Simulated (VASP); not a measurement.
# S (P1) in VASP: single point with PBE

Aim: the single point of S with PBE.

Everything below comes from runs of VASP 6.6.1. Logs are shortened: lines on timing, memory, paths and dates and some standing lists are left out, and cuts for length are marked.

### Step 1. The cell of the first run

The typed cell holds 6 atoms: a = 6.346 Å, b = 6.346 Å, c = 6.346 Å, α = 115.31°, β = 115.31°, γ = 115.31°.

### Step 2. Single point, PBE

INCAR reads:

```
SYSTEM = S
PREC     = Accurate       ! precision mode
ENCUT    = 520            ! plane-wave cutoff, eV
EDIFF    = 1E-6           ! SCF threshold, eV
ISMEAR   = -1             ! smearing method
SIGMA    = 0.026          ! smearing width, eV
LREAL    = .False.        ! projectors in reciprocal space
LASPH    = .True.         ! aspherical terms in the spheres
NELM     = 100            ! most SCF steps
ALGO     = Normal         ! electronic algorithm
ISIF     = 2              ! what is computed and relaxed
LWAVE    = .False.        ! write WAVECAR
LCHARG   = .False.        ! write CHGCAR
GGA      = PE             ! functional
NBANDS   = 27             ! bands
```

KPOINTS reads:

```
regular mesh
0
Gamma
  4 4 4
  0 0 0
```

POSCAR reads:

```
S
1.0
    5.3612126934      3.0952975917      1.3949463270
   -5.3612126934      3.0952975917      1.3949463270
    0.0000000000     -6.1905951835      1.3949463269
S
6
Direct
    0.2567977922      0.1481315196      0.9054967345
    0.9048813709      0.2570012739      0.1524783198
    0.1673394821      0.9284965623      0.2674343290
    0.7478082101      0.8502906206      0.0912048754
    0.0766442048      0.7372175121      0.8424435870
    0.8465290469      0.0788624320      0.7409421679
```

Potentials or basis: VASP PAW PBE potentials, release 64 (S).

On the command line:

```sh
cat potpaw_PBE.64/S/POTCAR > POTCAR
mpirun -np 1 vasp_std > vasp.out
```

OUTCAR:

```text
SYSTEM = S
   PREC = Accurate
   ENCUT = 520
   EDIFF = 1E-6
   ISMEAR = -1
   LREAL = .False.
   LASPH = .True.
   NELM = 100
   ISIF = 2
   GGA = PE

 ion  position               nearest neighbor table
   1  0.257  0.148  0.905-   6 2.09   5 2.11
   2  0.905  0.257  0.152-   4 2.10   6 2.13
   3  0.167  0.928  0.267-   5 2.09   4 2.11
   4  0.748  0.850  0.091-   2 2.10   3 2.11
   5  0.077  0.737  0.842-   3 2.09   1 2.11
   6  0.847  0.079  0.741-   1 2.09   2 2.13

  LATTYP: Found a trigonal (rhomboedric) cell.
 ALAT       =     6.3458131063
 COS(alpha) =    -0.4275177444

  Lattice vectors:

 A1 = (   5.3612126934,   3.0952975917,   1.3949463270)
 A2 = (  -5.3612126934,   3.0952975917,   1.3949463270)
 A3 = (   0.0000000000,  -6.1905951835,   1.3949463269)

Analysis of symmetry for initial positions (statically):
=====================================================================
 Subroutine PRICEL returns:
 Original cell was already a primitive cell.

 Routine SETGRP: Setting up the symmetry group for a
 trigonal (rhombohedral) supercell.

 Subroutine GETGRP returns: Found  1 space group operations
 (whereof  1 operations were pure point group operations)
 out of a pool of 12 trial point group operations.

The static configuration has the point symmetry C_1 .

Analysis of symmetry for dynamics (positions and initial velocities):
=====================================================================
 Subroutine PRICEL returns:
 Original cell was already a primitive cell.

 Routine SETGRP: Setting up the symmetry group for a
 trigonal (rhombohedral) supercell.

 Subroutine GETGRP returns: Found  1 space group operations
 (whereof  1 operations were pure point group operations)
 out of a pool of 12 trial point group operations.

The dynamic configuration has the point symmetry C_1 .

 Subroutine INISYM returns: Found  1 space group operations
 (whereof  1 operations are pure point group operations),
 and found     1 'primitive' translations

----------------------------------------------------------------------------------------

                                     Primitive cell

  volume of cell :     138.8910
[... 89 lines left out ...]
   ISTART =      0    job   : 0-new  1-cont  2-samecut
   ICHARG =      2    charge: 1-file 2-atom 10-const
   ISPIN  =      1    spin polarized calculation?
   LNONCOLLINEAR =      F non collinear calculations
   LSORBIT =      F    spin-orbit coupling
   LASPH  =      T    aspherical Exc in radial PAW
   ENCUT  =  520.0 eV  38.22 Ry    6.18 a.u.  11.80 11.80 11.80*2*pi/ulx,y,z
   NELM   =    100;   NELMIN=  2; NELMDL= -5     # of ELM steps
   EDIFF  = 0.1E-05   stopping-criterion for ELM
   LREAL  =      F    real-space projection
   EDIFFG = 0.1E-04   stopping-criterion for IOM
   NSW    =      0    number of steps for IOM
   IBRION =     -1    ionic relax: 0-MD 1-quasi-New 2-CG
   NFREE  =      0    steps in history (QN), initial steepest desc. (CG)
   ISIF   =      2    stress and relaxation
   ISYM   =      2    0-nonsym 1-usesym 2-fastsym
   POTIM  = 0.5000    time-step for ionic-motion
   TEBEG  =    0.0;   TEEND  =   0.0 temperature during run
   PSTRESS=    0.0 pullay stress
   NELECT =      36.0000    total number of electrons
   NUPDOWN=      -1.0000    fix difference up-down
   EMIN   =  10.00;   EMAX   =-10.00  energy-range for DOS
   EFERMI =   0.00;   METHOD = LEGACY
   ISMEAR =    -1;   SIGMA  =   0.03  broadening in eV -4-tet -1-fermi 0-gaus
   EFERMI_NEDOS =   21; number of points for ismear=-14 and -15
   IALGO  =     38    algorithm
   IMIX   =      4    mixing-type and parameters
     AMIX     =   0.40;   BMIX     =  1.00
     AMIX_MAG =   1.60;   BMIX_MAG =  1.00
  volume/ion in A,a.u.               =      23.15       156.21
  Fermi-wavevector in a.u.,A,eV,Ry     =   1.043801  1.972497 14.823819  1.089520
  Thomas-Fermi vector in A             =   2.178526
   LORBIT       =      0    0 simple, 1 ext, 2 COOP (PROOUT), +10 PAW based schemes
   GGA     = PE    functional components
[... 5 lines left out ...]
 non-spin polarized calculation
  energy-cutoff  :      520.00
  volume of cell :      138.89
 maximum number of plane-waves:      3791
   NGX = 23   NGY = 23   NGZ = 23

 number of electron      36.0000000 magnetization

 Free energy of the ion-electron system (eV)
  ---------------------------------------------------
  ext. energy  EPLUGINS =         0.00000000
  ---------------------------------------------------
  free energy    TOTEN  =       -24.15598256 eV

  energy without entropy =      -24.15598256  energy(sigma->0) =      -24.15598256

 E-fermi :   3.6207     XC(G=0):  -8.8240

 val. band max:        3.0395458170   @ k =   0.5000   0.5000   0.5000
 cond. band min:       4.8340792825   @ k =   0.2500   0.2500  -0.2500
 fundamental gap:      1.7945334655
 Fermi energy:         3.6206825442

 k-point     1 :       0.0000    0.0000    0.0000
  band No.  band energies     occupation
      1     -13.5003      2.00000
      2     -11.5632      2.00000
      3     -11.5184      2.00000
      4      -8.6167      2.00000
      5      -8.5439      2.00000
      6      -5.9447      2.00000
[... 709 lines left out ...]
     26       9.6972      0.00000
     27      10.1146      0.00000

 [... further k-points ...]

------------------------ aborting loop because EDIFF is reached ----------------------------------------

  FORCE on cell =-STRESS in cart. coord.  units (eV):
  Direction    XX          YY          ZZ          XY          YZ          ZX
  --------------------------------------------------------------------------------------
  -------------------------------------------------------------------------------------
  Total       -0.7443023     -0.7635891      0.6149342     -0.3606997     -0.0078574      0.1717634
  in kB       -8.5858988     -8.8083812      7.0935729     -4.1608507     -0.0906395      1.9813762
  external PRESSURE =      -3.4335690 kB  Pullay stress =       0.0000000 kB

 VOLUME and BASIS-vectors are now :
 -----------------------------------------------------------------------------
  energy-cutoff  :      520.00
  volume of cell :      138.89
      direct lattice vectors                 reciprocal lattice vectors
     5.361212693  3.095297592  1.394946327     0.093262482  0.053845119  0.238957820
    -5.361212693  3.095297592  1.394946327    -0.093262482  0.053845119  0.238957820
     0.000000000 -6.190595184  1.394946327     0.000000000 -0.107690238  0.238957820

 POSITION                                       TOTAL-FORCE (eV/Angst)
 -----------------------------------------------------------------------------------
      0.58258     -4.35219      1.82797        -0.168820     -0.568520     -0.332335
      3.47342      2.65244      1.83346         0.705771      0.342090     -0.398850
     -4.08073      1.73636      1.90169        -0.359846      0.195970     -0.497946
     -0.54943      4.38198      2.35649        -0.048623      0.249704      0.397322
     -3.54147     -2.69608      2.31046        -0.073358     -0.024478      0.468174
      4.11562     -1.72251      2.32445        -0.055124     -0.194766      0.363636
 -----------------------------------------------------------------------------------
    total drift:                                0.000027      0.000099     -0.000089

  FREE ENERGIE OF THE ION-ELECTRON SYSTEM (eV)
  ---------------------------------------------------
  free  energy   TOTEN  =       -24.1559825640 eV

  energy  without entropy=      -24.1559825640  energy(sigma->0) =      -24.15598256
```

stdout:

```text
POSCAR found type information on POSCAR S
 POSCAR found :  1 types and       6 ions
 scaLAPACK will be used
 LDA part: xc-table for (Slater+PW92), standard interpolation
 POSCAR, INCAR and KPOINTS ok, starting setup
 FFT: planning ... GRIDC
 FFT: planning ... GRID_SOFT
 FFT: planning ... GRID
 WAVECAR not read
 entering main loop
```

It took 74 s on 1 thread of Intel Xeon 6975P-C (Granite Rapids), shared host; peak memory 0.34 GiB.

Results:

- Free energy: -24.1560 eV
- Pressure: -0.3 GPa
- Largest force: 0.880 eV/Å
- Band gap on the k mesh: 1.79 eV (least direct gap 1.84 eV)

Forces on the atoms (eV/Å):
```
S   -0.169 -0.569 -0.332
S    0.706  0.342 -0.399
S   -0.360  0.196 -0.498
S   -0.049  0.250  0.397
S   -0.073 -0.024  0.468
S   -0.055 -0.195  0.364
```

Levels at points of the mesh, in eV from the valence-band top:
| k point | band 16 | band 17 | band 18 | band 19 | band 20 | band 21 |
| --- | --- | --- | --- | --- | --- | --- |
| (0.00, 0.00, 0.00) | -0.94 | -0.80 | -0.77 | 2.14 | 2.21 | 3.16 |
| (0.50, 0.00, 0.00) | -1.09 | -0.62 | -0.28 | 2.23 | 2.56 | 2.92 |
| (0.00, 0.50, 0.00) | -1.20 | -0.66 | -0.28 | 2.24 | 2.53 | 2.92 |
| (0.00, 0.00, 0.50) | -1.08 | -0.64 | -0.27 | 2.28 | 2.59 | 2.88 |
| (0.50, 0.50, 0.00) | -1.17 | -0.99 | -0.64 | 2.05 | 2.40 | 3.06 |
| (0.50, 0.00, 0.50) | -1.22 | -1.09 | -0.60 | 2.06 | 2.54 | 3.01 |
| (0.00, 0.50, 0.50) | -1.19 | -0.98 | -0.67 | 1.97 | 2.55 | 2.96 |
| (0.50, 0.50, 0.50) | -1.24 | -1.18 | 0.00 | 1.84 | 1.97 | 2.54 |

Caveat: the atoms stand as in a frame of molecular dynamics; this functional lacks dispersion, which holds the molecules together, so the pressure and a relaxed volume are unreliable.
